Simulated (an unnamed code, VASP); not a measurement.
## LiOsRu3: VASP beside the unnamed code

```
Li Ru Os
1.0
     3.88539    0.00000    0.00000
     0.00000    3.88539    0.00000
     0.00000    0.00000    5.54620
Li Ru Os
1 3 1
Direct
  0.00000 0.00000 0.91167
  0.50000 0.50000 0.08313
  0.00000 0.50000 0.39532
  0.50000 0.00000 0.39532
  0.50000 0.50000 0.67456
```

Alike in both runs: functional PBE; k mesh 10 × 10 × 8; occupations gaussian, width 0.1 eV; no spin polarisation.

The unnamed code relaxed the structure, and its values are those at the end. VASP's run is a single point on that final structure, the one shown.

```csv
,VASP,unnamed code
version,VASP 6.6.1,unnamed code
potentials or method,"VASP PAW PBE potentials, release 64 (Li_sv, Ru_sv, Os_sv_GW)","scalar-relativistic, plane waves, PAW"
plane-wave cutoff (eV),880,420
valence electrons in the cell,67,67
```

VASP gave:

```
gap on the k mesh at the Fermi level (eV) : none
pressure (GPa)                            : 0.0
rms of the force components (eV/Å)        : 0.020
```

Q: What did the unnamed code give for the same quantities?

A: gap on the k mesh at the Fermi level (eV): none; pressure (GPa): 0.0; rms of the force components (eV/Å): 0.002.

A gap of «none» marks a metal or a gap that the smearing closes. With one functional, cell and mesh, what is left measures potentials, basis and numerics.

Neither program's run includes spin-orbit coupling.

Cost of the runs:

|  | VASP | unnamed code |
| --- | --- | --- |
| wall time | not given | 200 s |
| run on | 1 core | 1 thread |
| processor | Intel Xeon Platinum 8488C (Sapphire Rapids) | Arm Neoverse V1 |
| launch command | `mpirun -np 1 vasp_std > vasp.out` | `dft run input.yaml --threads 1 --pin off --max-ram 2560MiB --backend cpu --events-out ev --progress --plain --runs-dir out` |

Each run was timed once on a shared host, so it is rough. The unnamed code's time covers its whole relaxation, of 5 steps. The unnamed code was a development build.
